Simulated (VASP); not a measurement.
Here is a VASP 6.6.1 calculation.

The input POSCAR:

```
Fe
1.0
    2.6164397607      0.0000000000      0.0000000000
   -1.3082198804      2.2659033003      0.0000000000
    0.0000000000      0.0000000000      4.5481579415
Fe
2
Direct
    0.3333333333      0.6666666667      0.2500000000
    0.6666666667      0.3333333333      0.7500000000
```

The input INCAR.step1:

```
SYSTEM = Fe
  ALGO = Normal
  EDIFF = 1E-4
  ENCUT = 520
  GGA = PE
  ISMEAR = 0
  ISPIN = 2
  LASPH = .TRUE.
  LCHARG = .FALSE.
  LMAXMIX = 4
  LREAL = .FALSE.
  LWAVE = .TRUE.
  MAGMOM = 3.21 3.21
  NBANDS = 19
  NELM = 150
  PREC = Accurate
  SIGMA = 0.1
```

The input INCAR.step2:

```
SYSTEM = Fe
  ALGO = Normal
  EDIFF = 1E-6
  ENCUT = 520
  ISIF = 2
  ISMEAR = 0
  ISPIN = 2
  ISTART = 1
  LASPH = .TRUE.
  LCHARG = .TRUE.
  LELF = .TRUE.
  LMAXMIX = 4
  LMIXTAU = .TRUE.
  LORBIT = 11
  LREAL = .FALSE.
  LVHAR = .TRUE.
  LWAVE = .FALSE.
  MAGMOM = 3.21 3.21
  METAGGA = R2SCAN
  NBANDS = 19
  NELM = 150
  PREC = Accurate
  SIGMA = 0.1
```

Contents of KPOINTS:

```
k-points
0
G
  18 18 10
  0 0 0
```

Potentials or basis: VASP PAW PBE potentials, release 64 (Fe).

The run is started by

```console
$ cat potpaw_PBE.64/Fe/POTCAR > POTCAR
$ cp INCAR.step1 INCAR
$ mpirun -np 1 vasp_std > vasp.out
$ cp INCAR.step2 INCAR
$ mpirun -np 1 vasp_std > vasp.out
```

Task: What does it give for the net moment?

Result: 5.75 μB per cell.

Task: What does it give for the pressure?

Result: -13.2 GPa.

Stress tensor (GPa, compression positive):
```
-13.25   0.00   0.00
  0.00 -13.25   0.00
  0.00   0.00 -12.96
```

Caveat: the cell stands under tension; the PAW data sets were made with another functional, which shifts forces and pressure a little.

Time and hardware: the r2SCAN single point behind this (2 atoms in its input) took 9.4 min of wall time on one MPI rank of AMD EPYC 7R13. The host was shared with other jobs.
